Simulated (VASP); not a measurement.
Wanted: the native input for a VASP 6.6.1 run.

```yaml
Task: single point
Functional: PBE
Potentials_or_basis: VASP PAW PBE potentials, release 64 (Tl_d, Br)
Cutoff: 500 eV
k_mesh: 7 × 7 × 7
Occupations: fermi-dirac, width 0.05 eV
Spin: no spin polarisation
Dipole_correction: no
Further_INCAR_settings: ALGO = Normal; EDIFF = 1e-06; NBANDS = 17
```

The structure of TlBr lies in POSCAR:

```
TlBr
1.0
    3.8346345086      0.0000000000      0.0000000000
    0.0000000000      3.8346345086      0.0000000000
    0.0000000000      0.0000000000      3.8346345086
Tl Br
1 1
Direct
    0.0000000000      0.0000000000      0.0000000000
    0.5000000000      0.5000000000      0.5000000000
```

The input as run:

INCAR

```
ALGO = Normal
EDIFF = 1E-6
ENCUT = 500
GGA = PE
GGA_COMPAT = F
ISIF = 2
ISMEAR = -1
LASPH = T
LCHARG = F
LREAL = F
LWAVE = F
NBANDS = 17
NELM = 120
PREC = Accurate
SIGMA = 0.05
```

KPOINTS

```
k-points
0
Gamma
  7 7 7
```

Potentials or basis: VASP PAW PBE potentials, release 64 (Tl_d, Br).

The run is started by

```sh
$ cat potpaw_PBE.64/Tl_d/POTCAR potpaw_PBE.64/Br/POTCAR > POTCAR
$ mpirun -np 1 vasp_std > vasp.out
```

Results of the run:

```yaml
Pressure: 5.0 GPa
Band_gap_on_the_k_mesh: 2.14 eV
```

Caveat: the cell stands under pressure; spin-orbit coupling is left out, which moves the levels of the heavy elements; an odd mesh through Γ misses points on the zone boundary, where band edges can lie.

Wall time 36 s on 1 thread of Intel Xeon 8259CL (shared host), peak memory 0.13 GiB.
